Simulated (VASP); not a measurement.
Wanted: the native input for a VASP 6.6.1 run.

- Task: single point
- Functional: PBE
- Potentials or basis: VASP PAW PBE potentials, release 64 (Ba_sv, Ti_sv, O)
- Cutoff: 600 eV
- k mesh: 4 × 4 × 4
- Occupations: gaussian, width 0.01 eV
- Spin: no spin polarisation
- Hubbard terms: Ti d U = 1.5 eV
- Dipole correction: no
- Further INCAR settings: ALGO = Normal; EDIFF = 1e-06; NBANDS = 28

The structure of BaTiO3 lies in POSCAR:

```
BaTiO3
1.0
    3.9998000000      0.0000000000      0.0000000000
    0.0000000000      3.9998000000      0.0000000000
    0.0000000000      0.0000000000      4.0180000000
Ba Ti O
1 1 3
Direct
    0.0000000000      0.0000000000      0.0000000000
    0.5000000000      0.5000000000      0.4900000000
    0.5000000000      0.5000000000      0.0190000000
    0.5000000000      0.0000000000      0.5170000000
    0.0000000000      0.5000000000      0.5170000000
```

These files were run (other wordings do the same):

INCAR

```
PREC = Accurate ; ENCUT = 600
EDIFF = 1E-6 ; ISMEAR = 0
SIGMA = 0.01 ; LREAL = False
LASPH = True ; NELM = 200
ALGO = Normal ; ISIF = 2
LWAVE = False ; LCHARG = False
LMAXMIX = 4 ; LDAU = True
LDAUTYPE = 2 ; LDAUL = -1 2 -1
LDAUU = 0 1.5 0 ; LDAUJ = 0 0 0
LDAUPRINT = 1 ; GGA = PE
NBANDS = 28 ; GGA_COMPAT = False
```

KPOINTS

```
regular mesh
0
Gamma
  4 4 4
```

Potentials or basis: VASP PAW PBE potentials, release 64 (Ba_sv, Ti_sv, O).

The run is started by

```sh
$ cat potpaw_PBE.64/Ba_sv/POTCAR potpaw_PBE.64/Ti_sv/POTCAR potpaw_PBE.64/O/POTCAR > POTCAR
$ mpirun -np 1 vasp_std > vasp.out
```

It gave:

```
Pressure               : 5.3 GPa
Largest force          : 0.103 eV/Å
Band gap on the k mesh : 1.93 eV (least direct gap 2.23 eV)
```

Caveat: the cell stands under pressure; spin-orbit coupling is left out, which moves the levels of the heavy elements.

Wall time 66 s on 1 thread of Intel(R) Xeon(R) Processor (Emerald Rapids), with other jobs on the host, peak memory 0.2 GiB.
